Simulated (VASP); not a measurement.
# In3Cu4RuSe8 (C2) in VASP: single point with PBEsol

Aim: the single point of In3Cu4RuSe8 with PBEsol.

Everything below comes from runs of VASP 6.6.1. Logs are shortened: lines on timing, memory, paths and dates and some standing lists are left out, and cuts for length are marked.

## (1) The cell of the first run

Symmetry: C2, No. 5, monoclinic system. Conventional cell: a = 8.185 Å, b = 11.604 Å, c = 8.185 Å, α = 90.00°, β = 90.00°, γ = 90.00°. Within 3.2 Å of Ru (site symmetry 2) lie 4 Se at 2.43 to 2.44 Å. In (site symmetry 2) has 4 Se at 2.63 to 2.64 Å within 3.5 Å. In (site symmetry 1) has 4 Se at 2.65 to 2.68 Å within 3.5 Å. Within 3.2 Å of Cu (site symmetry 2) lie 4 Se at 2.40 to 2.42 Å. Cu (site symmetry 2) has 4 Se at 2.45 to 2.46 Å within 3.2 Å. Cu (site symmetry 1) has 4 Se at 2.42 to 2.43 Å within 3.2 Å. Se (site symmetry 1) has 2 Cu at 2.42 to 2.43 Å and 2 In at 2.63 to 2.65 Å within 3.2 Å. Se (site symmetry 1) has 2 Cu at 2.42 to 2.46 Å and 1 Ru at 2.44 Å and 1 In at 2.68 Å within 3.2 Å.

## (2) Single point, PBEsol, collinear spin, ferromagnetic start

Contents of INCAR:

```
  ALGO = Normal
  EDIFF = 1E-6
  ENCUT = 600
  GGA = PS
  GGA_COMPAT = False
  ISIF = 2
  ISMEAR = 0
  ISPIN = 2
  KPAR = 4
  LASPH = True
  LCHARG = False
  LMAXMIX = 4
  LORBIT = 11
  LREAL = False
  LWAVE = False
  MAGMOM = 4.5 0 0 0 0 0 0 0 0 0 0 0 0 0 0 0
  NBANDS = 90
  NELM = 200
  NUPDOWN = 4.5
  PREC = Accurate
  SIGMA = 0.05
```

Contents of KPOINTS:

```
k-points
0
Gamma
  3 3 3
```

Contents of POSCAR:

```
In3Cu4RuSe8
1.0
   -2.8938000000      2.8938000000      5.8022500000
    2.8938000000     -2.8938000000      5.8022500000
    5.7876000000      5.7876000000    -11.6045000000
Ru In Cu Se
1 3 4 8
Direct
    0.4957987042      0.4957987042      0.0000000000
    0.5022465313      0.5022465313      0.5000000000
    0.2369060756      0.7496873272      0.2433358609
    0.2630156054      0.7502343538      0.7566641391
    0.9979567794      0.9979567794      0.0000000000
    0.0023570062      0.0023570062      0.5000000000
    0.7488313025      0.2382279412      0.2432299933
    0.7517679547      0.2623713160      0.7567700067
    0.3752287355      0.3427440124      0.2320971025
    0.3887551279      0.3480059147      0.7544618219
    0.6553641256      0.1264410548      0.5177695666
    0.6578767875      0.1512385857      0.0179386607
    0.8390822709      0.8798314841      0.2455381781
    0.8785498074      0.9110345305      0.7679028975
    0.1153612643      0.6219994661      0.9820613393
    0.0909019215      0.6198249924      0.4822304334
```

Potentials or basis: VASP PAW PBE potentials, release 64 (Ru_pv, In_d, Cu, Se).

Command:

```sh
> cat potpaw_PBE.64/Ru_pv/POTCAR potpaw_PBE.64/In_d/POTCAR potpaw_PBE.64/Cu/POTCAR potpaw_PBE.64/Se/POTCAR > POTCAR
> mpirun -np 4 vasp_std > vasp.out
```

OUTCAR:

```text
EDIFF = 1E-6
   ENCUT = 600
   GGA = PS
   ISIF = 2
   ISMEAR = 0
   ISPIN = 2
   LASPH = True
   LORBIT = 11
   LREAL = False
   NELM = 200
   NUPDOWN = 4.5
   PREC = Accurate

 ion  position               nearest neighbor table
   1  0.496  0.496  0.000-  12 2.43  15 2.43  10 2.44  13 2.44
   2  0.502  0.502  0.500-  14 2.63   9 2.63  11 2.64  16 2.64
   3  0.237  0.750  0.243-   9 2.65  15 2.66  11 2.67  13 2.68
   4  0.263  0.750  0.757-  14 2.65  12 2.66  16 2.67  10 2.68
   5  0.998  0.998  0.000-  12 2.40  15 2.40  14 2.42   9 2.42
   6  0.002  0.002  0.500-  11 2.45  16 2.45  10 2.46  13 2.46
[... 8 lines left out ...]
  15  0.115  0.622  0.982-   5 2.40   8 2.43   1 2.43   3 2.66
  16  0.091  0.620  0.482-   7 2.43   6 2.45   2 2.64   4 2.67

  LATTYP: Found a base centered orthorhombic cell.
 ALAT       =     8.1849024136
 B/A-ratio  =     1.4177933241
 C/A-ratio  =     1.0000000000

  Lattice vectors:

 A1 = (  -2.8938000000,   2.8938000000,  -5.8022500000)
 A2 = (  -2.8938000000,   2.8938000000,   5.8022500000)
 A3 = (   5.7876000000,   5.7876000000,   0.0000000000)

Analysis of symmetry for initial positions (statically):
=====================================================================
 Subroutine PRICEL returns:
 Original cell was already a primitive cell.

 Routine SETGRP: Setting up the symmetry group for a
 base centered orthorhombic supercell.

 Subroutine GETGRP returns: Found  2 space group operations
 (whereof  2 operations were pure point group operations)
 out of a pool of  8 trial point group operations.

The static configuration has the point symmetry C_2 .

Analysis of symmetry for dynamics (positions and initial velocities):
=====================================================================
 Subroutine PRICEL returns:
 Original cell was already a primitive cell.

 Routine SETGRP: Setting up the symmetry group for a
 base centered orthorhombic supercell.

 Subroutine GETGRP returns: Found  2 space group operations
 (whereof  2 operations were pure point group operations)
 out of a pool of  8 trial point group operations.

The dynamic configuration has the point symmetry C_2 .

Analysis of structural, dynamic, and magnetic symmetry:
=====================================================================
 Subroutine PRICEL returns:
 Original cell was already a primitive cell.

 Routine SETGRP: Setting up the symmetry group for a
[... 160 lines left out ...]
 Free energy of the ion-electron system (eV)
  ---------------------------------------------------
  ext. energy  EPLUGINS =         0.00000000
  ---------------------------------------------------
  free energy    TOTEN  =       -70.22966508 eV

  energy without entropy =      -70.22084561  energy(sigma->0) =      -70.22525535

 E-fermi :   3.7251     XC(G=0):  -9.5648

 val. band max:        4.4581534788   @ k =  -0.3333   0.0000   0.3333
 cond. band min:       3.7319729814   @ k =   0.3333   0.3333   0.0000
 fundamental gap:     -0.7261804974
 Fermi energy:         4.5155013455

 spin component 1

 k-point     1 :       0.0000    0.0000    0.0000
  band No.  band energies     occupation
      1     -39.5309      1.00000
      2     -39.4381      1.00000
      3     -39.4246      1.00000
      4     -11.0581      1.00000
      5     -11.0466      1.00000
      6     -11.0031      1.00000
[... 859 lines left out ...]
     83       7.9081      0.00000
     84       7.9633      0.00000
 Fermi energy:         3.7251284053

 spin component 2

 k-point     1 :       0.0000    0.0000    0.0000
  band No.  band energies     occupation
      1     -37.7776      1.00000
      2     -37.7579      1.00000
      3     -37.7539      1.00000
      4     -11.0460      1.00000
      5     -11.0346      1.00000
      6     -10.9925      1.00000
[... 859 lines left out ...]
     83       8.0281      0.00000
     84       8.0943      0.00000
 [bands above 84 left out]

------------------------ aborting loop because EDIFF is reached ----------------------------------------

  FORCE on cell =-STRESS in cart. coord.  units (eV):
  Direction    XX          YY          ZZ          XY          YZ          ZX
  --------------------------------------------------------------------------------------
  -------------------------------------------------------------------------------------
  Total       -4.5610512     -4.5875512     -4.9850401     -0.1579447      0.0000000      0.0000000
  in kB      -18.7997503    -18.9089781    -20.5473487     -0.6510169      0.0000000      0.0000000
  external PRESSURE =     -19.4186924 kB  Pullay stress =       0.0000000 kB

 VOLUME and BASIS-vectors are now :
 -----------------------------------------------------------------------------
  energy-cutoff  :      600.00
  volume of cell :      388.71
      direct lattice vectors                 reciprocal lattice vectors
    -2.893800000  2.893800000  5.802250000     0.000000000  0.172783192  0.086173467
     2.893800000 -2.893800000  5.802250000     0.172783192  0.000000000  0.086173467
     5.787600000  5.787600000-11.604500000     0.086391596  0.086391596  0.000000000

 POSITION                                       TOTAL-FORCE (eV/Angst)
 -----------------------------------------------------------------------------------
      0.00000      0.00000      5.75350         0.000000     -0.000000      0.080036
      2.89380      2.89380      0.02607        -0.000000      0.000000     -0.065961
      2.89222     -0.07556      2.90067         0.069958     -0.120756     -0.007064
      5.78918      2.96936     -2.90158        -0.069958      0.120756     -0.007064
      0.00000      0.00000     11.58079        -0.000000     -0.000000      0.059994
      2.89380      2.89380     -5.77490         0.000000     -0.000000      0.020358
[... 8 lines left out ...]
      7.14989      4.21767     -7.11798         0.130813     -0.122591     -0.373961
      4.32155      1.26036     -1.47223         0.029555      0.019630      0.071978
 -----------------------------------------------------------------------------------
    total drift:                               -0.000001     -0.000001      0.000039

  FREE ENERGIE OF THE ION-ELECTRON SYSTEM (eV)
  ---------------------------------------------------
  free  energy   TOTEN  =       -70.2296650817 eV

  energy  without entropy=      -70.2208456131  energy(sigma->0) =      -70.22525535

 total charge

# of ion       s       p       d       tot
------------------------------------------
    1        0.313   6.211   5.952  12.475
    2        0.836   0.638   9.906  11.380
    3        0.854   0.598   9.899  11.351
    4        0.854   0.598   9.899  11.351
    5        0.384   0.343   9.235   9.963
    6        0.368   0.310   9.240   9.918
[... 8 lines left out ...]
   15        1.450   2.331   0.060   3.841
   16        1.457   2.331   0.039   3.827
--------------------------------------------------
tot         15.997  28.004  72.992 116.993

 magnetization (x)

# of ion       s       p       d       tot
------------------------------------------
    1        0.016   0.063   2.205   2.284
    2        0.005   0.003   0.001   0.009
    3        0.017   0.024   0.005   0.046
    4        0.017   0.024   0.005   0.046
    5        0.012   0.017   0.092   0.121
    6        0.014   0.019   0.089   0.122
[... 8 lines left out ...]
   15        0.010   0.107   0.010   0.127
   16        0.005   0.042   0.001   0.048
--------------------------------------------------
tot          0.165   0.771   2.631   3.567
```

stdout:

```text
POSCAR found type information on POSCAR RuInCuSe
 POSCAR found :  4 types and      16 ions
 scaLAPACK will be used
 -----------------------------------------------------------------------------
|                                                                             |
|                                                                             |
|     You enforced a specific xc type in the INCAR file but a different       |
|     I HOPE YOU KNOW WHAT YOU ARE DOING!                                     |
|                                                                             |
 -----------------------------------------------------------------------------

 LDA part: xc-table for (Slater+PW92), standard interpolation
 POSCAR, INCAR and KPOINTS ok, starting setup
 FFT: planning ... GRIDC
 FFT: planning ... GRID_SOFT
 FFT: planning ... GRID
 WAVECAR not read
 entering main loop
```

Run time: 24 min. Hardware: 4 MPI ranks of Intel Xeon Platinum 8259CL at 2.50GHz (Skylake/Cascade Lake), shared host; peak memory 1.7 GiB.

What came out:

| Item | Value |
| --- | --- |
| Free energy | -70.2297 eV |
| Pressure | -1.9 GPa |
| Largest force | 0.534 eV/Å |
| Net moment | 4.50 μB per cell |
| Site moments | Ru +2.28; In +0.01, +0.05 (each value once); Cu +0.12; Se +0.03, +0.14, +0.05, +0.13 (each value once) μB |
| Valence electrons inside the program's atomic spheres | Ru 12.47; In 11.38, 11.35 (each value once); Cu 9.96, 9.92, 9.95 (each value once); Se 3.84, 3.83 (each value once) |

Forces in eV/Å, atoms in the order of the input:
```
Ru   0.000  0.000  0.080
In   0.000  0.000 -0.066
In   0.070 -0.121 -0.007
In  -0.070  0.121 -0.007
Cu   0.000  0.000  0.060
Cu   0.000  0.000  0.020
Cu  -0.031  0.004  0.012
Cu   0.031 -0.004  0.012
Se  -0.030 -0.007 -0.024
Se  -0.251 -0.384  0.274
Se  -0.030 -0.020  0.072
Se  -0.131  0.123 -0.374
Se   0.251  0.384  0.274
Se   0.030  0.007 -0.024
Se   0.131 -0.123 -0.374
Se   0.030  0.020  0.072
```

Stress tensor (GPa, compression positive):
```
-1.88 -0.07  0.00
-0.07 -1.89  0.00
 0.00  0.00 -2.05
```

Caveat: the PAW data sets were made with another functional, which shifts forces and pressure a little; spin-orbit coupling is left out, which moves the levels of the heavy elements; the total moment is fixed, so each spin has its own Fermi level and the state may be an excited one.
